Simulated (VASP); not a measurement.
Wanted: the native input for a VASP 6.6.1 run.

| Quantity | Value |
| --- | --- |
| Task | single point |
| Functional | r2SCAN |
| Potentials or basis | VASP PAW PBE potentials, release 64 (Ru_pv, Si) |
| Cutoff | 550 eV |
| k mesh | 9 × 9 × 9 |
| Occupations | fermi-dirac, width 0.05 eV |
| Spin | no spin polarisation |
| Dipole correction | no |
| Further INCAR settings | ALGO = Normal; EDIFF = 1e-06; NBANDS = 16 |

The system is SiRu.

```
Ru Si
1.0
     2.89655    0.00000    0.00000
     0.00000    2.89655    0.00000
     0.00000    0.00000    2.89655
Ru Si
1 1
Direct
  0.00000 0.00000 0.00000
  0.50000 0.50000 0.50000
```

This cell differs from its parent crystal: volume scaled by 0.98.

One way to write it, as run:

POSCAR

```
SiRu
1.0
    2.8965521778      0.0000000000      0.0000000000
    0.0000000000      2.8965521778      0.0000000000
    0.0000000000      0.0000000000      2.8965521778
Ru Si
1 1
Direct
    0.0000000000      0.0000000000      0.0000000000
    0.5000000000      0.5000000000      0.5000000000
```

INCAR.step1

```
SYSTEM = SiRu
PREC = Accurate
ENCUT = 550
ISMEAR = -1
SIGMA = 0.05
LREAL = .False.
LASPH = .True.
NELM = 120
NBANDS = 16
GGA = PE
ALGO = Normal
EDIFF = 1E-5
LWAVE = .True.
LCHARG = .False.
GGA_COMPAT = .False.
```

INCAR.step2

```
SYSTEM = SiRu
PREC = Accurate
ENCUT = 550
EDIFF = 1E-6
ISMEAR = -1
SIGMA = 0.05
LREAL = .False.
LASPH = .True.
NELM = 120
ALGO = Normal
ISIF = 2
LWAVE = .False.
LCHARG = .False.
METAGGA = R2SCAN
LMIXTAU = .True.
NBANDS = 16
ISTART = 1
GGA_COMPAT = .False.
```

KPOINTS

```
Automatic mesh
0
Gamma
  9 9 9
  0 0 0
```

Potentials or basis: VASP PAW PBE potentials, release 64 (Ru_pv, Si).

Command:

```console
$ cat potpaw_PBE.64/Ru_pv/POTCAR potpaw_PBE.64/Si/POTCAR > POTCAR
$ cp INCAR.step1 INCAR
$ mpirun -np 1 vasp_std > vasp.out
$ cp INCAR.step2 INCAR
$ mpirun -np 1 vasp_std > vasp.out
```

Results of the run:

```
Pressure               : 6.4 GPa
Band gap on the k mesh : zero (band 9 reaches 14.06 eV, above the bottom of band 10 at 13.82 eV)
```

Caveat: the PAW data sets were made with another functional, which shifts forces and pressure a little.

It took 65 s on 1 thread of AMD EPYC 7R43 64-Core Processor (Zen 3) (shared host), peak memory 0.12 GiB.
